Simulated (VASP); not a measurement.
# PbO (P4/nmm) in VASP: relaxation of cell and atoms with LDA

Aim: the relaxation of cell and atoms of PbO with LDA.

Everything below comes from runs of VASP 6.6.1. Logs are shortened: lines on timing, memory, paths and dates and some standing lists are left out, and cuts for length are marked.

## Step 1: The cell of the first run

The structure is tetragonal, space group P4/nmm (No. 129). Conventional cell: a = 3.990 Å, b = 3.990 Å, c = 5.010 Å, α = 90.00°, β = 90.00°, γ = 90.00°. Pb (site symmetry 4mm) has 4 O at 2.33 Å within 3.1 Å. O (site symmetry -4m2) has 4 Pb at 2.33 Å and 4 O at 2.82 Å within 3.1 Å.

## Step 2: Relaxation of cell and atoms, LDA

Input file INCAR:

```
PREC = Accurate
ENCUT = 600
EDIFF = 1E-6
ISMEAR = 0
SIGMA = 0.02
LREAL = F
LASPH = T
NELM = 60
ALGO = Normal
ISIF = 3
LWAVE = F
LCHARG = F
GGA = CA
IBRION = 2
NSW = 80
EDIFFG = -0.01
```

Input file KPOINTS:

```
Automatic mesh
0
Gamma
  8 8 6
```

Input file POSCAR:

```
PbO
1.0
    3.9900000000      0.0000000000      0.0000000000
    0.0000000000      3.9900000000      0.0000000000
    0.0000000000      0.0000000000      5.0100000000
Pb O
2 2
Direct
    0.0000000000      0.5000000000      0.2400000000
    0.5000000000      0.0000000000      0.7600000000
    0.0000000000      0.0000000000      0.0000000000
    0.5000000000      0.5000000000      0.0000000000
```

Potentials or basis: VASP PAW LDA potentials, release 64 (Pb_d, O).

On the command line:

```sh
> cat potpaw_LDA.64/Pb_d/POTCAR potpaw_LDA.64/O/POTCAR > POTCAR
> mpirun -np 1 vasp_std > vasp.out
```

OUTCAR:

```text
PREC = Accurate
   ENCUT = 600
   EDIFF = 1E-6
   ISMEAR = 0
   LREAL = F
   LASPH = T
   NELM = 60
   ISIF = 3
   GGA = CA
   IBRION = 2
   NSW = 80
   EDIFFG = -0.01

 ion  position               nearest neighbor table
   1  0.000  0.500  0.240-   3 2.33   4 2.33   3 2.33   4 2.33   2 3.71   2 3.71   2 3.71   2 3.71
                             2 3.84   2 3.84   2 3.84   2 3.84
   2  0.500  0.000  0.760-   3 2.33   4 2.33   4 2.33   3 2.33   1 3.71   1 3.71   1 3.71   1 3.71
                             1 3.84   1 3.84   1 3.84   1 3.84
   3  0.000  0.000  0.000-   1 2.33   2 2.33   1 2.33   2 2.33
   4  0.500  0.500  0.000-   1 2.33   2 2.33   2 2.33   1 2.33

  LATTYP: Found a simple tetragonal cell.
 ALAT       =     3.9900000000
 C/A-ratio  =     1.2556390977

  Lattice vectors:

 A1 = (   3.9900000000,   0.0000000000,   0.0000000000)
 A2 = (   0.0000000000,   3.9900000000,   0.0000000000)
 A3 = (   0.0000000000,   0.0000000000,   5.0100000000)

Analysis of symmetry for initial positions (statically):
=====================================================================
 Subroutine PRICEL returns:
 Original cell was already a primitive cell.

 Routine SETGRP: Setting up the symmetry group for a
 simple tetragonal supercell.

 Subroutine GETGRP returns: Found 16 space group operations
 (whereof  8 operations were pure point group operations)
 out of a pool of 16 trial point group operations.

The static configuration has the point symmetry D_2d.
 The point group associated with its full space group is D_4h.

Analysis of symmetry for dynamics (positions and initial velocities):
=====================================================================
 Subroutine PRICEL returns:
 Original cell was already a primitive cell.

 Routine SETGRP: Setting up the symmetry group for a
 simple tetragonal supercell.

 Subroutine GETGRP returns: Found 16 space group operations
 (whereof  8 operations were pure point group operations)
 out of a pool of 16 trial point group operations.

The dynamic configuration has the point symmetry D_2d.
 The point group associated with its full space group is D_4h.

 Subroutine INISYM returns: Found 16 space group operations
 (whereof  8 operations are pure point group operations),
 and found     1 'primitive' translations

----------------------------------------------------------------------------------------

                                     Primitive cell

  volume of cell :      79.7597

  direct lattice vectors                    reciprocal lattice vectors
     3.990000000  0.000000000  0.000000000     0.250626566  0.000000000  0.000000000
     0.000000000  3.990000000  0.000000000     0.000000000  0.250626566  0.000000000
     0.000000000  0.000000000  5.010000000     0.000000000  0.000000000  0.199600798

  length of vectors
     3.990000000  3.990000000  5.010000000     0.250626566  0.250626566  0.199600798

  position of ions in fractional coordinates (direct lattice)
     0.000000000  0.500000000  0.240000000
     0.500000000  0.000000000  0.760000000
     0.000000000  0.000000000  0.000000000
     0.500000000  0.500000000  0.000000000

  ion indices of the primitive-cell ions
   primitive index   ion index
                 1           1
                 2           2
                 3           3
                 4           4

----------------------------------------------------------------------------------------

 KPOINTS: Automatic mesh

Automatic generation of k-mesh.
 Grid dimensions read from file:
 generate k-points for:    8    8    6

 Generating k-lattice:

  Cartesian coordinates                     Fractional coordinates (reciprocal lattice)
     0.031328321  0.000000000  0.000000000     0.125000000  0.000000000  0.000000000
     0.000000000  0.031328321  0.000000000     0.000000000  0.125000000  0.000000000
     0.000000000  0.000000000  0.033266800     0.000000000  0.000000000  0.166666667

  Length of vectors
     0.031328321  0.031328321  0.033266800

  Shift w.r.t. Gamma in fractional coordinates (k-lattice)
     0.000000000  0.000000000  0.000000000

 Subroutine IBZKPT returns following result:
 ===========================================

 Found     60 irreducible k-points:

 Following reciprocal coordinates:
            Coordinates               Weight
  0.000000  0.000000  0.000000      1.000000
  0.125000  0.000000  0.000000      4.000000
  0.250000  0.000000  0.000000      4.000000
  0.375000  0.000000  0.000000      4.000000
  0.500000  0.000000  0.000000      2.000000
  0.125000  0.125000  0.000000      4.000000
[... 16 lines left out ...]
  0.375000  0.125000  0.166667     16.000000
  0.500000  0.125000  0.166667      8.000000
 [... further k-points ...]
   k-points           NKPTS =     60   k-points in BZ     NKDIM =     60   number of bands    NBANDS=     24
   number of dos      NEDOS =    301   number of ions     NIONS =      4
   total plane-waves  NPLWV =  40960
   dimension x,y,z NGX =    32 NGY =   32 NGZ =   40
   dimension x,y,z NGXF=    64 NGYF=   64 NGZF=   80
   ions per type =               2   2
   NGX,Y,Z   is equivalent  to a cutoff of  13.33, 13.33, 13.27 a.u.
   NGXF,Y,Z  is equivalent  to a cutoff of  26.67, 26.67, 26.55 a.u.
 SYSTEM =  unknown system
   PREC   = accura    normal or accurate (medium, high low for compatibility)
   ISTART =      0    job   : 0-new  1-cont  2-samecut
   ICHARG =      2    charge: 1-file 2-atom 10-const
   ISPIN  =      1    spin polarized calculation?
   LNONCOLLINEAR =      F non collinear calculations
   LSORBIT =      F    spin-orbit coupling
   LASPH  =      T    aspherical Exc in radial PAW
   ENCUT  =  600.0 eV  44.10 Ry    6.64 a.u.   7.97  7.97 10.01*2*pi/ulx,y,z
   NELM   =     60;   NELMIN=  2; NELMDL= -5     # of ELM steps
   EDIFF  = 0.1E-05   stopping-criterion for ELM
   LREAL  =      F    real-space projection
   EDIFFG = -.1E-01   stopping-criterion for IOM
   NSW    =     80    number of steps for IOM
   IBRION =      2    ionic relax: 0-MD 1-quasi-New 2-CG
   NFREE  =      1    steps in history (QN), initial steepest desc. (CG)
   ISIF   =      3    stress and relaxation
   ISYM   =      2    0-nonsym 1-usesym 2-fastsym
   POTIM  = 0.5000    time-step for ionic-motion
   TEBEG  =    0.0;   TEEND  =   0.0 temperature during run
   PSTRESS=    0.0 pullay stress
   NELECT =      40.0000    total number of electrons
   NUPDOWN=      -1.0000    fix difference up-down
   EMIN   =  10.00;   EMAX   =-10.00  energy-range for DOS
   EFERMI =   0.00;   METHOD = LEGACY
   ISMEAR =     0;   SIGMA  =   0.02  broadening in eV -4-tet -1-fermi 0-gaus
   EFERMI_NEDOS =   21; number of points for ismear=-14 and -15
   IALGO  =     38    algorithm
   IMIX   =      4    mixing-type and parameters
     AMIX     =   0.40;   BMIX     =  1.00
     AMIX_MAG =   1.60;   BMIX_MAG =  1.00
  volume/ion in A,a.u.               =      19.94       134.56
  Fermi-wavevector in a.u.,A,eV,Ry     =   1.300670  2.457909 23.017539  1.691741
  Thomas-Fermi vector in A             =   2.431853
   LORBIT       =      0    0 simple, 1 ext, 2 COOP (PROOUT), +10 PAW based schemes
   GGA     = CA    functional components
   LHFCALC =     F    Hartree Fock is set to
   AEXX    =    0.0000 exact exchange contribution
   IVDW    =     0    specifies the selected vdW correction
   LEPSILON=     F    determine dielectric tensor
   LRPA    =     F    only Hartree local field effects (RPA)
 conjugate gradient relaxation of ions
 non-spin polarized calculation
 Gauss-broadening in eV      SIGMA  =   0.02
  energy-cutoff  :      600.00
  volume of cell :       79.76
 maximum number of plane-waves:      2684
 NGX is ok and might be reduce to    32

--------------------------------------- Ionic step        1  -------------------------------------------

 number of electron      40.0000002 magnetization

 Free energy of the ion-electron system (eV)
  ---------------------------------------------------
  ext. energy  EPLUGINS =         0.00000000
  ---------------------------------------------------
  free energy    TOTEN  =       -24.37541945 eV

  energy without entropy =      -24.37541945  energy(sigma->0) =      -24.37541945

------------------------ aborting loop because EDIFF is reached ----------------------------------------

  FORCE on cell =-STRESS in cart. coord.  units (eV):
  Direction    XX          YY          ZZ          XY          YZ          ZX
  --------------------------------------------------------------------------------------
  -------------------------------------------------------------------------------------
  Total       -1.7554873     -1.7554873     -1.6675070      0.0000000      0.0000000      0.0000000
  in kB      -35.2634456    -35.2634456    -33.4961366      0.0000000      0.0000000      0.0000000
  external PRESSURE =     -34.6743426 kB  Pullay stress =       0.0000000 kB
[... 95 lines left out ...]
  FREE ENERGIE OF THE ION-ELECTRON SYSTEM (eV)
  ---------------------------------------------------
  free  energy   TOTEN  =       -24.4099645571 eV

  energy  without entropy=      -24.4099645571  energy(sigma->0) =      -24.40996456

[... ionic steps 4 to 7 ...]

--------------------------------------- Ionic step        8  -------------------------------------------

 number of electron      39.9999979 magnetization

------------------------ aborting loop because EDIFF is reached ----------------------------------------

  FORCE on cell =-STRESS in cart. coord.  units (eV):
  Direction    XX          YY          ZZ          XY          YZ          ZX
  --------------------------------------------------------------------------------------
  -------------------------------------------------------------------------------------
  Total        0.0461379      0.0461379     -0.1448512      0.0000000     -0.0000000      0.0000000
  in kB        0.9668930      0.9668930     -3.0355854      0.0000000     -0.0000000      0.0000000
  external PRESSURE =      -0.3672665 kB  Pullay stress =       0.0000000 kB
[... 61 lines left out ...]
  energy  without entropy=      -24.4125534347  energy(sigma->0) =      -24.41255343

--------------------------------------- Ionic step       10  -------------------------------------------

 number of electron      39.9999981 magnetization

 Free energy of the ion-electron system (eV)
  ---------------------------------------------------
  ext. energy  EPLUGINS =         0.00000000
  ---------------------------------------------------
  free energy    TOTEN  =       -24.41280714 eV

  energy without entropy =      -24.41280714  energy(sigma->0) =      -24.41280714

 E-fermi :   5.4676     XC(G=0): -10.5450

 val. band max:        5.3346781655   @ k =   0.1250   0.0000   0.0000
 cond. band min:       6.3382013882   @ k =   0.5000   0.5000   0.0000
 fundamental gap:      1.0035232227
 Fermi energy:         5.4675996015

 k-point     1 :       0.0000    0.0000    0.0000
  band No.  band energies     occupation
      1     -13.0795      2.00000
      2     -12.4983      2.00000
      3     -10.6978      2.00000
      4     -10.6978      2.00000
      5     -10.6218      2.00000
      6     -10.6029      2.00000
[... 637 lines left out ...]
     23      11.0573      0.00000
     24      11.0573      0.00000

 [... further k-points ...]

------------------------ aborting loop because EDIFF is reached ----------------------------------------

  FORCE on cell =-STRESS in cart. coord.  units (eV):
  Direction    XX          YY          ZZ          XY          YZ          ZX
  --------------------------------------------------------------------------------------
  -------------------------------------------------------------------------------------
  Total        0.0156584      0.0156584     -0.0273140      0.0000000      0.0000000      0.0000000
  in kB        0.3303968      0.3303968     -0.5763313      0.0000000      0.0000000      0.0000000
  external PRESSURE =       0.0281541 kB  Pullay stress =       0.0000000 kB
[... 19 lines left out ...]
  FREE ENERGIE OF THE ION-ELECTRON SYSTEM (eV)
  ---------------------------------------------------
  free  energy   TOTEN  =       -24.4128071419 eV

  energy  without entropy=      -24.4128071419  energy(sigma->0) =      -24.41280714

 reached required accuracy - stopping structural energy minimisation
```

Wall time 4 min (1 thread of Intel Xeon 8481C, shared host); peak memory 0.26 GiB.

Results:

```
Free energy                           : -24.4128 eV
Relaxed volume                        : 18.98 Å³/atom
Relaxed cell                          : a = 3.944 Å, b = 3.944 Å, c = 4.882 Å, α = 90.00°, β = 90.00°, γ = 90.00°
Space group after relaxing (to 0.1 Å) : P4/nmm (No. 129)
Energy gained by relaxing             : 9.3 meV/atom
Ionic steps                           : 10
Pressure after relaxing               : 0.0 GPa
Largest force after relaxing          : 0.005 eV/Å
Band gap on the k mesh                : 1.00 eV (least direct gap 2.16 eV)
```

Forces on the atoms (eV/Å):
```
Pb   0.000  0.000  0.005
Pb   0.000  0.000 -0.005
O    0.000  0.000  0.000
O    0.000  0.000  0.000
```

Step by step:
```
step  energy change (eV)  largest force (eV/Å)  pressure (GPa)  volume (Å³)
   1              0.0000                0.5397           -3.47        79.76
   2              0.0036                0.7998            3.82        74.88
   3             -0.0345                0.0813           -0.17        77.31
   4             -0.0345                0.0958           -0.13        77.27
   5             -0.0353                0.0667           -0.08        77.04
   6             -0.0359                0.0177            0.01        76.61
   7             -0.0359                0.0094            0.01        76.55
   8             -0.0364                0.0034           -0.04        76.45
   9             -0.0371                0.0411           -0.23        76.17
  10             -0.0374                0.0048            0.00        75.93
```

Final structure:
```
Pb O
1.0
     3.94375    0.00000    0.00000
     0.00000    3.94375    0.00000
     0.00000    0.00000    4.88207
Pb O
2 2
Direct
  0.00000 0.50000 0.24205
  0.50000 0.00000 0.75795
  0.00000 0.00000 0.00000
  0.50000 0.50000 0.00000
```

Levels at points of the mesh, in eV from the valence-band top:
```tsv
k point	band 18	band 19	band 20	band 21	band 22	band 23
(0.00, 0.00, 0.00)	-1.80	-1.80	-0.02	2.48	5.54	5.54
(0.50, 0.00, 0.00)	-3.20	-1.80	-1.80	3.44	3.44	6.74
(0.50, 0.50, 0.00)	-1.69	-1.15	-1.15	1.00	1.00	5.24
(0.00, 0.00, 0.50)	-1.83	-1.83	-1.02	1.87	3.79	3.79
(0.50, 0.00, 0.50)	-3.16	-1.04	-1.04	3.12	3.12	6.24
(0.50, 0.50, 0.50)	-2.39	-1.16	-1.16	3.38	3.38	4.91
```

Caveat: spin-orbit coupling is left out, which moves the levels of the heavy elements.
